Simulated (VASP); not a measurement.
# Be3ZnSe (Pm-3m) in VASP: a series of runs

The runs below take Be3ZnSe through relaxation of cell and atoms, single point, with PBE.

Everything below comes from runs of VASP 6.6.1. Logs are shortened: lines on timing, memory, paths and dates and some standing lists are left out, and cuts for length are marked.

**1. The cell of the first run**

Symmetry: Pm-3m, No. 221, cubic system. The conventional cell has a = 4.227 Å, b = 4.227 Å, c = 4.227 Å, α = 90.00°, β = 90.00°, γ = 90.00°. Be (site symmetry 4/mmm) has 2 Zn at 2.11 Å within 2.8 Å. Within 2.8 Å of Zn (site symmetry m-3m) lie 6 Be at 2.11 Å. Within 3.9 Å of Se (site symmetry m-3m) lie 12 Be at 2.99 Å and 8 Zn at 3.66 Å.

The cell was generated, and may not be a known phase.

**2. Relaxation of cell and atoms, PBE**

INCAR

```
SYSTEM = Be3ZnSe
PREC     = Accurate       ! precision mode
ENCUT    = 600            ! plane-wave cutoff, eV
EDIFF    = 1E-7           ! SCF threshold, eV
ISMEAR   = 0              ! smearing method
SIGMA    = 0.2            ! smearing width, eV
LREAL    = .FALSE.        ! projectors in reciprocal space
LASPH    = .TRUE.         ! aspherical terms in the spheres
NELM     = 120            ! most SCF steps
ALGO     = Normal         ! electronic algorithm
ISIF     = 3              ! what is computed and relaxed
LWAVE    = .FALSE.        ! write WAVECAR
LCHARG   = .FALSE.        ! write CHGCAR
GGA      = PE             ! functional
IBRION   = 2              ! ionic algorithm
NSW      = 36             ! ionic steps
EDIFFG   = -0.08          ! ionic threshold
GGA_COMPAT= .FALSE.      
NELMIN   = 4
```

KPOINTS

```
regular mesh
0
G
  4 4 4
  0 0 0
```

POSCAR

```
Be3ZnSe
1.0
    4.2265867300      0.0000000000      0.0000000000
    0.0000000000      4.2265867300      0.0000000000
    0.0000000000      0.0000000000      4.2265867300
Be Zn Se
3 1 1
Direct
    0.5000000000      0.0000000000      0.0000000000
    0.0000000000      0.5000000000      0.0000000000
    0.0000000000      0.0000000000      0.5000000000
    0.0000000000      0.0000000000      0.0000000000
    0.5000000000      0.5000000000      0.5000000000
```

Potentials or basis: VASP PAW PBE potentials, release 64 (Be, Zn, Se).

Command:

```sh
> cat potpaw_PBE.64/Be/POTCAR potpaw_PBE.64/Zn/POTCAR potpaw_PBE.64/Se/POTCAR > POTCAR
> mpirun -np 1 vasp_std > vasp.out
```

OUTCAR:

```text
SYSTEM = Be3ZnSe
   PREC = Accurate
   ENCUT = 600
   EDIFF = 1E-7
   ISMEAR = 0
   LREAL = .FALSE.
   LASPH = .TRUE.
   NELM = 120
   ISIF = 3
   GGA = PE
   IBRION = 2
   NSW = 36
   EDIFFG = -0.08
   NELMIN = 4

 ion  position               nearest neighbor table
   1  0.500  0.000  0.000-   4 2.11   4 2.11
   2  0.000  0.500  0.000-   4 2.11   4 2.11
   3  0.000  0.000  0.500-   4 2.11   4 2.11
   4  0.000  0.000  0.000-   1 2.11   2 2.11   3 2.11   3 2.11   2 2.11   1 2.11
   5  0.500  0.500  0.500-

  LATTYP: Found a simple cubic cell.
 ALAT       =     4.2265867300

  Lattice vectors:

 A1 = (   4.2265867300,   0.0000000000,   0.0000000000)
 A2 = (   0.0000000000,   4.2265867300,   0.0000000000)
 A3 = (   0.0000000000,   0.0000000000,   4.2265867300)

Analysis of symmetry for initial positions (statically):
=====================================================================
 Subroutine PRICEL returns:
 Original cell was already a primitive cell.

 Routine SETGRP: Setting up the symmetry group for a
 simple cubic supercell.

 Subroutine GETGRP returns: Found 48 space group operations
 (whereof 48 operations were pure point group operations)
 out of a pool of 48 trial point group operations.

The static configuration has the point symmetry O_h .

Analysis of symmetry for dynamics (positions and initial velocities):
=====================================================================
 Subroutine PRICEL returns:
 Original cell was already a primitive cell.

 Routine SETGRP: Setting up the symmetry group for a
 simple cubic supercell.

 Subroutine GETGRP returns: Found 48 space group operations
 (whereof 48 operations were pure point group operations)
 out of a pool of 48 trial point group operations.

The dynamic configuration has the point symmetry O_h .

 Subroutine INISYM returns: Found 48 space group operations
 (whereof 48 operations are pure point group operations),
 and found     1 'primitive' translations

----------------------------------------------------------------------------------------

                                     Primitive cell

  volume of cell :      75.5039

  direct lattice vectors                    reciprocal lattice vectors
     4.226586730  0.000000000  0.000000000     0.236597535  0.000000000  0.000000000
     0.000000000  4.226586730  0.000000000     0.000000000  0.236597535  0.000000000
     0.000000000  0.000000000  4.226586730     0.000000000  0.000000000  0.236597535

  length of vectors
     4.226586730  4.226586730  4.226586730     0.236597535  0.236597535  0.236597535

  position of ions in fractional coordinates (direct lattice)
     0.500000000  0.000000000  0.000000000
     0.000000000  0.500000000  0.000000000
     0.000000000  0.000000000  0.500000000
     0.000000000  0.000000000  0.000000000
     0.500000000  0.500000000  0.500000000

  ion indices of the primitive-cell ions
   primitive index   ion index
                 1           1
                 2           2
                 3           3
                 4           4
                 5           5

----------------------------------------------------------------------------------------

 KPOINTS: regular mesh

Automatic generation of k-mesh.
 Grid dimensions read from file:
 generate k-points for:    4    4    4

 Generating k-lattice:

  Cartesian coordinates                     Fractional coordinates (reciprocal lattice)
     0.059149384  0.000000000  0.000000000     0.250000000  0.000000000  0.000000000
     0.000000000  0.059149384  0.000000000     0.000000000  0.250000000  0.000000000
     0.000000000  0.000000000  0.059149384     0.000000000  0.000000000  0.250000000

  Length of vectors
     0.059149384  0.059149384  0.059149384

  Shift w.r.t. Gamma in fractional coordinates (k-lattice)
     0.000000000  0.000000000  0.000000000

 Subroutine IBZKPT returns following result:
 ===========================================

 Found     10 irreducible k-points:

 Following reciprocal coordinates:
            Coordinates               Weight
  0.000000  0.000000  0.000000      1.000000
  0.250000  0.000000  0.000000      6.000000
  0.500000  0.000000  0.000000      3.000000
  0.250000  0.250000  0.000000     12.000000
  0.500000  0.250000  0.000000     12.000000
  0.500000  0.500000  0.000000      3.000000
  0.250000  0.250000  0.250000      8.000000
  0.500000  0.250000  0.250000     12.000000
  0.500000  0.500000  0.250000      6.000000
  0.500000  0.500000  0.500000      1.000000
   k-points           NKPTS =     10   k-points in BZ     NKDIM =     10   number of bands    NBANDS=     16
   number of dos      NEDOS =    301   number of ions     NIONS =      5
   total plane-waves  NPLWV =  46656
   dimension x,y,z NGX =    36 NGY =   36 NGZ =   36
   dimension x,y,z NGXF=    72 NGYF=   72 NGZF=   72
   ions per type =               3   1   1
   NGX,Y,Z   is equivalent  to a cutoff of  14.16, 14.16, 14.16 a.u.
   NGXF,Y,Z  is equivalent  to a cutoff of  28.32, 28.32, 28.32 a.u.
 SYSTEM =  Be3ZnSe
   PREC   = accura    normal or accurate (medium, high low for compatibility)
   ISTART =      0    job   : 0-new  1-cont  2-samecut
   ICHARG =      2    charge: 1-file 2-atom 10-const
   ISPIN  =      1    spin polarized calculation?
   LNONCOLLINEAR =      F non collinear calculations
   LSORBIT =      F    spin-orbit coupling
   LASPH  =      T    aspherical Exc in radial PAW
   ENCUT  =  600.0 eV  44.10 Ry    6.64 a.u.   8.44  8.44  8.44*2*pi/ulx,y,z
   NELM   =    120;   NELMIN=  4; NELMDL= -5     # of ELM steps
   EDIFF  = 0.1E-06   stopping-criterion for ELM
   LREAL  =      F    real-space projection
   EDIFFG = -.8E-01   stopping-criterion for IOM
   NSW    =     36    number of steps for IOM
   IBRION =      2    ionic relax: 0-MD 1-quasi-New 2-CG
   NFREE  =      1    steps in history (QN), initial steepest desc. (CG)
   ISIF   =      3    stress and relaxation
   ISYM   =      2    0-nonsym 1-usesym 2-fastsym
   POTIM  = 0.5000    time-step for ionic-motion
   TEBEG  =    0.0;   TEEND  =   0.0 temperature during run
   PSTRESS=    0.0 pullay stress
   NELECT =      24.0000    total number of electrons
   NUPDOWN=      -1.0000    fix difference up-down
   EMIN   =  10.00;   EMAX   =-10.00  energy-range for DOS
   EFERMI =   0.00;   METHOD = LEGACY
   ISMEAR =     0;   SIGMA  =   0.20  broadening in eV -4-tet -1-fermi 0-gaus
   EFERMI_NEDOS =   21; number of points for ismear=-14 and -15
   IALGO  =     38    algorithm
   IMIX   =      4    mixing-type and parameters
     AMIX     =   0.40;   BMIX     =  1.00
     AMIX_MAG =   1.60;   BMIX_MAG =  1.00
  volume/ion in A,a.u.               =      15.10       101.91
  Fermi-wavevector in a.u.,A,eV,Ry     =   1.117263  2.111321 16.983838  1.248277
  Thomas-Fermi vector in A             =   2.253884
   LORBIT       =      0    0 simple, 1 ext, 2 COOP (PROOUT), +10 PAW based schemes
   GGA     = PE    functional components
   LHFCALC =     F    Hartree Fock is set to
   AEXX    =    0.0000 exact exchange contribution
   IVDW    =     0    specifies the selected vdW correction
   LEPSILON=     F    determine dielectric tensor
   LRPA    =     F    only Hartree local field effects (RPA)
 conjugate gradient relaxation of ions
 non-spin polarized calculation
 Gauss-broadening in eV      SIGMA  =   0.20
  energy-cutoff  :      600.00
  volume of cell :       75.50
 maximum number of plane-waves:      2560
 NGX is ok and might be reduce to    36

 number of electron      24.0000014 magnetization

 Free energy of the ion-electron system (eV)
  ---------------------------------------------------
  ext. energy  EPLUGINS =         0.00000000
  ---------------------------------------------------
  free energy    TOTEN  =       -11.66419615 eV

  energy without entropy =      -11.59694532  energy(sigma->0) =      -11.63057073

 E-fermi :   3.5639     XC(G=0):  -9.8045

 val. band max:        3.5222131378   @ k =   0.5000   0.5000   0.0000
 cond. band min:       3.6739769682   @ k =   0.2500   0.0000   0.0000
 fundamental gap:      0.1517638304
 Fermi energy:         3.5639441802

 k-point     1 :       0.0000    0.0000    0.0000
  band No.  band energies     occupation
      1      -9.7453      2.00000
      2      -4.7060      2.00000
      3      -4.7060      2.00000
      4      -4.3687      2.00000
      5      -4.3687      2.00000
      6      -4.3687      2.00000
[... 8 lines left out ...]
     15       4.7129      0.00000
     16       8.5034      0.00000

 k-point     2 :       0.2500    0.0000    0.0000
  band No.  band energies     occupation
      1      -9.5889      2.00000
      2      -4.7206      2.00000
      3      -4.7005      2.00000
      4      -4.4001      2.00000
      5      -4.4001      2.00000
      6      -4.3673      2.00000
[... 8 lines left out ...]
     15       6.5759      0.00000
     16       7.4907      0.00000

 k-point     3 :       0.5000    0.0000    0.0000
  band No.  band energies     occupation
      1      -9.4114      2.00000
      2      -4.7652      2.00000
      3      -4.6950      2.00000
      4      -4.4300      2.00000
      5      -4.4300      2.00000
      6      -4.3659      2.00000
[... 8 lines left out ...]
     15       6.3854      0.00000
     16       8.5837      0.00000
[... 96 lines left out ...]
 k-point     9 :       0.5000    0.5000    0.2500
  band No.  band energies     occupation
      1      -9.0626      2.00000
      2      -4.7080      2.00000
      3      -4.7053      2.00000
      4      -4.4815      2.00000
      5      -4.4815      2.00000
      6      -4.4772      2.00000
[... 8 lines left out ...]
     15       7.9106      0.00000
     16       7.9106      0.00000

 k-point    10 :       0.5000    0.5000    0.5000
  band No.  band energies     occupation
      1      -8.9411      2.00000
      2      -4.7069      2.00000
      3      -4.7069      2.00000
      4      -4.5385      2.00000
      5      -4.5385      2.00000
      6      -4.5385      2.00000
[... 8 lines left out ...]
     15       8.6327      0.00000
     16       8.6327      0.00000

------------------------ aborting loop because EDIFF is reached ----------------------------------------

  FORCE on cell =-STRESS in cart. coord.  units (eV):
  Direction    XX          YY          ZZ          XY          YZ          ZX
  --------------------------------------------------------------------------------------
  -------------------------------------------------------------------------------------
  Total        0.2497351      0.2497351      0.2497351     -0.0000000      0.0000000     -0.0000000
  in kB        5.2993288      5.2993288      5.2993288     -0.0000000      0.0000000     -0.0000000
  external PRESSURE =       5.2993288 kB  Pullay stress =       0.0000000 kB

 VOLUME and BASIS-vectors are now :
 -----------------------------------------------------------------------------
  energy-cutoff  :      600.00
  volume of cell :       75.50
      direct lattice vectors                 reciprocal lattice vectors
     4.226586730  0.000000000  0.000000000     0.236597535  0.000000000  0.000000000
     0.000000000  4.226586730  0.000000000     0.000000000  0.236597535  0.000000000
     0.000000000  0.000000000  4.226586730     0.000000000  0.000000000  0.236597535

 POSITION                                       TOTAL-FORCE (eV/Angst)
 -----------------------------------------------------------------------------------
      2.11329      0.00000      0.00000         0.000000      0.000000      0.000000
      0.00000      2.11329      0.00000         0.000000      0.000000      0.000000
      0.00000      0.00000      2.11329         0.000000      0.000000      0.000000
      0.00000      0.00000      0.00000         0.000000      0.000000      0.000000
      2.11329      2.11329      2.11329         0.000000      0.000000      0.000000
 -----------------------------------------------------------------------------------
    total drift:                                0.000000      0.000000     -0.000000

  FREE ENERGIE OF THE ION-ELECTRON SYSTEM (eV)
  ---------------------------------------------------
  free  energy   TOTEN  =       -11.6641961481 eV

  energy  without entropy=      -11.5969453211  energy(sigma->0) =      -11.63057073

 reached required accuracy - stopping structural energy minimisation
```

Wall time 17 s (1 thread of Intel Xeon 8481C, shared host); peak memory 0.21 GiB.

Results:

```
Free energy             : -11.6642 eV
Pressure after relaxing : 0.5 GPa
Band gap on the k mesh  : zero (bands 12 and 13 overlap by 3.63 eV)
```

Final structure:
```cif
data_structure
_symmetry_space_group_name_H-M 'P 1'
_symmetry_Int_Tables_number 1
_cell_length_a 4.2266
_cell_length_b 4.2266
_cell_length_c 4.2266
_cell_angle_alpha 90.000
_cell_angle_beta 90.000
_cell_angle_gamma 90.000
_cell_volume 75.50
loop_
_atom_site_label
_atom_site_type_symbol
_atom_site_fract_x
_atom_site_fract_y
_atom_site_fract_z
_atom_site_occupancy
Be1 Be 0.50000 0.00000 0.00000 1
Be2 Be 0.00000 0.50000 0.00000 1
Be3 Be 0.00000 0.00000 0.50000 1
Zn1 Zn 0.00000 0.00000 0.00000 1
Se1 Se 0.50000 0.50000 0.50000 1
```

Caveat: the k points lie up to 0.37 Å⁻¹ apart in the final cell, too coarse for converged energies and pressures of a metal; the relaxation stopped at its first step, so nothing moved.

**3. Single point, PBE**

INCAR

```
ALGO = Normal
EDIFF = 1E-6
ENCUT = 600
GGA = PE
GGA_COMPAT = False
ISIF = 2
ISMEAR = 0
LASPH = True
LCHARG = False
LREAL = False
LWAVE = False
NBANDS = 20
NELM = 120
PREC = Accurate
SIGMA = 0.2
```

KPOINTS

```
k-points
0
Gamma
  4 4 4
```

POSCAR is that of step 2.

Potentials or basis: VASP PAW PBE potentials, release 64 (Be, Zn, Se).

Command:

```sh
> cat potpaw_PBE.64/Be/POTCAR potpaw_PBE.64/Zn/POTCAR potpaw_PBE.64/Se/POTCAR > POTCAR
> mpirun -np 1 vasp_std > vasp.out
```

OUTCAR:

```text
EDIFF = 1E-6
   ENCUT = 600
   GGA = PE
   ISIF = 2
   ISMEAR = 0
   LASPH = True
   LREAL = False
   NELM = 120
   PREC = Accurate

 ion  position               nearest neighbor table
   1  0.500  0.000  0.000-   4 2.11   4 2.11
   2  0.000  0.500  0.000-   4 2.11   4 2.11
   3  0.000  0.000  0.500-   4 2.11   4 2.11
   4  0.000  0.000  0.000-   1 2.11   2 2.11   3 2.11   3 2.11   2 2.11   1 2.11
   5  0.500  0.500  0.500-

  LATTYP: Found a simple cubic cell.
[... 414 lines left out ...]
  Direction    XX          YY          ZZ          XY          YZ          ZX
  --------------------------------------------------------------------------------------
  -------------------------------------------------------------------------------------
  Total        0.2048851      0.2048851      0.2048851     -0.0000000      0.0000000     -0.0000000
  in kB        4.3476207      4.3476207      4.3476207     -0.0000000      0.0000000     -0.0000000
  external PRESSURE =       4.3476207 kB  Pullay stress =       0.0000000 kB

 VOLUME and BASIS-vectors are now :
 -----------------------------------------------------------------------------
  energy-cutoff  :      600.00
  volume of cell :       75.50
      direct lattice vectors                 reciprocal lattice vectors
     4.226586730  0.000000000  0.000000000     0.236597535  0.000000000  0.000000000
     0.000000000  4.226586730  0.000000000     0.000000000  0.236597535  0.000000000
     0.000000000  0.000000000  4.226586730     0.000000000  0.000000000  0.236597535

 POSITION                                       TOTAL-FORCE (eV/Angst)
 -----------------------------------------------------------------------------------
      2.11329      0.00000      0.00000         0.000000      0.000000      0.000000
      0.00000      2.11329      0.00000         0.000000      0.000000      0.000000
      0.00000      0.00000      2.11329         0.000000      0.000000      0.000000
      0.00000      0.00000      0.00000         0.000000      0.000000      0.000000
      2.11329      2.11329      2.11329         0.000000      0.000000      0.000000
 -----------------------------------------------------------------------------------
    total drift:                                0.000000      0.000000     -0.000000

  FREE ENERGIE OF THE ION-ELECTRON SYSTEM (eV)
  ---------------------------------------------------
  free  energy   TOTEN  =       -11.6641968266 eV

  energy  without entropy=      -11.5969475475  energy(sigma->0) =      -11.63057219
```

stdout:

```text
POSCAR found type information on POSCAR BeZnSe
 POSCAR found :  3 types and       5 ions
 scaLAPACK will be used
 LDA part: xc-table for (Slater+PW92), standard interpolation
 POSCAR, INCAR and KPOINTS ok, starting setup
 FFT: planning ... GRIDC
 FFT: planning ... GRID_SOFT
 FFT: planning ... GRID
 WAVECAR not read
 entering main loop
```

Wall time 15 s (1 thread of Intel Xeon 8481C, shared host); peak memory 0.21 GiB.

What came out:

```
Free energy            : -11.6642 eV
Pressure               : 0.4 GPa
Band gap on the k mesh : zero (bands 12 and 13 overlap by 3.63 eV)
```

Levels at points of the mesh, in eV from the Fermi level:
```csv
k point,band 8,band 9,band 10,band 11,band 12,band 13,band 14,band 15,band 16,band 17
"(0.00, 0.00, 0.00)",-3.59,-3.59,-3.59,0.84,0.84,0.84,1.15,1.15,4.94,4.94
"(0.50, 0.00, 0.00)",-3.12,-2.24,-2.24,-1.58,-1.12,-1.12,2.02,2.82,5.02,5.02
"(0.50, 0.50, 0.00)",-5.55,-5.55,-1.72,-0.04,0.55,0.93,0.93,2.61,2.61,3.26
"(0.50, 0.50, 0.50)",-4.13,-4.13,-4.13,-2.79,-2.79,-2.79,5.07,5.07,5.07,7.74
```

Caveat: the k points lie up to 0.37 Å⁻¹ apart, too coarse for converged energies and pressures of a metal.

[end of part 1 of 2]

The gap in the log of VASP goes by the Fermi energy; the results here count the filled bands.